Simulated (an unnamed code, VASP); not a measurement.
# Si5S: VASP beside the unnamed code

The input INCAR:

```
SYSTEM = Si5S
ALGO     = Normal         ! electronic algorithm
EDIFF    = 1E-7           ! SCF threshold, eV
ENCUT    = 520            ! plane-wave cutoff, eV
GGA      = PE             ! functional
ISIF     = 2              ! what is computed and relaxed
ISMEAR   = 0              ! smearing method
LASPH    = .True.         ! aspherical terms in the spheres
LCHARG   = .False.        ! write CHGCAR
LREAL    = .False.        ! projectors in reciprocal space
LWAVE    = .False.        ! write WAVECAR
NBANDS   = 22             ! bands
NELM     = 60             ! most SCF steps
PREC     = Accurate       ! precision mode
SIGMA    = 0.1            ! smearing width, eV
```

The input KPOINTS:

```
k-points
0
Gamma
  6 6 4
  0 0 0
```

The input POSCAR:

```
Si5S
1.0
    5.1498628400      0.0000000000      0.0000000000
   -2.5749314200      4.4599120500      0.0000000000
    0.0000000000      0.0000000000      4.7210618400
Si S
5 1
Direct
    0.3333333300      0.6666666700      0.5000000000
    0.6666666700      0.3333333300      0.5000000000
    0.3333333300      0.6666666700      0.0000000000
    0.6666666700      0.3333333300      0.0000000000
    0.0000000000      0.0000000000      0.0000000000
    0.0000000000      0.0000000000      0.5000000000
```

Input for the unnamed code:

```yaml
crystal:
  lattice:
    - [5.14986284, 0.0, 0.0]
    - [-2.57493142, 4.45991205, 0.0]
    - [0.0, 0.0, 4.72106184]
  atoms:
    - { symbol: Si, position: [0.33333333, 0.66666667, 0.5] }
    - { symbol: Si, position: [0.66666667, 0.33333333, 0.5] }
    - { symbol: Si, position: [0.33333333, 0.66666667, 0.0] }
    - { symbol: Si, position: [0.66666667, 0.33333333, 0.0] }
    - { symbol: Si, position: [0.0, 0.0, 0.0] }
    - { symbol: S, position: [0.0, 0.0, 0.5] }
basis:
  ecutwfc: 420
kpoints:
  mp_grid: { grid: [6, 6, 4] }
hamiltonian:
  xc: pbe
scf:
  occupations: { method: gaussian, width: 0.1 }
  lower_state_search: "off"
output:
  forces: true
  stress: true
  eigenvalues: true
```

Alike in both runs: task single point; functional PBE; k mesh 6 × 6 × 4; occupations gaussian, width 0.1 eV; no spin polarisation.

|  | VASP | unnamed code |
| --- | --- | --- |
| version | VASP 6.6.1 | unnamed code |
| potentials or method | VASP PAW PBE potentials, release 64 (Si, S) | scalar-relativistic, plane waves, PAW |
| plane-wave cutoff (eV) | 520 | 420 |
| valence electrons in the cell | 26 | 26 |

|  | VASP | unnamed code | unnamed code less VASP |
| --- | --- | --- | --- |
| gap on the k mesh at the Fermi level (eV) | none | none | - |
| pressure (GPa) | -6.8 | -6.7 | +0.05 |
| traceless stress, the component that is largest in VASP (GPa) | 14.49 | 14.55 | +0.054 |

A gap of «none» marks a metal or a gap that the smearing closes.

Cost of the runs:

|  | VASP | unnamed code |
| --- | --- | --- |
| wall time | not given | 1.4 s |
| run on | 1 core | 1 thread |
| processor | Intel Xeon 6975P-C (Granite Rapids) | Intel Xeon 6975P-C (Granite Rapids) |
| launch command | `mpirun -np 1 vasp_std > vasp.out` | `dft run input.yaml --threads 1 --pin off --max-ram 2560MiB --backend cpu --events-out ev --progress --plain --runs-dir out` |

Each run was timed once on a shared host, so it is rough. A run may also have computed things that aren't shown. The unnamed code was a development build. These times show the scale of the cost.
